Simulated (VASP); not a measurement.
A run of VASP 6.6.1 is set up as follows.

INCAR

```
PREC = Accurate ; ENCUT = 520
EDIFF = 1E-8 ; ISMEAR = -1
SIGMA = 0.05 ; LREAL = F
LASPH = T ; NELM = 150
ALGO = Normal ; ISIF = 2
LWAVE = F ; LCHARG = F
ISPIN = 2 ; MAGMOM = 3 0
LORBIT = 11 ; LMAXMIX = 4
GGA = PE ; LEFG = T
NBANDS = 20
```

File KPOINTS:

```
regular mesh
0
Gamma
  12 12 9
```

File POSCAR:

```
FePt
1.0
    2.7235000000      0.0000000000      0.0000000000
    0.0000000000      2.7235000000      0.0000000000
    0.0000000000      0.0000000000      3.7200000000
Fe Pt
1 1
Direct
    0.0000000000      0.0000000000      0.0000000000
    0.5000000000      0.5000000000      0.5000000000
```

Potentials or basis: VASP PAW PBE potentials, release 64 (Fe, Pt).

Launch:

```sh
$ cat potpaw_PBE.64/Fe/POTCAR potpaw_PBE.64/Pt/POTCAR > POTCAR
$ mpirun -np 1 vasp_std > vasp.out
```

Problem. Predict the pressure.

Solution. 3.1 GPa.

Problem. What does it give for the net moment?

Solution. 3.28 μB per cell.

Electric field gradients, principal values (V/Å²):
| atom | least | middle | greatest (by size) |
| --- | --- | --- | --- |
| 1 Fe | -9.238 | -9.238 | 18.475 |
| 2 Pt | -33.923 | -33.923 | 67.845 |

Caveat: the cell stands under pressure; without QUAD_EFG the Cq values of the log hold for a quadrupole moment of 1 mb, not for the nuclei.

Timing: the VASP run behind this (2 atoms in its input) needed 2.1 min on one MPI rank of Intel Xeon Platinum 8259CL (Skylake/Cascade Lake). The host was shared with other jobs.
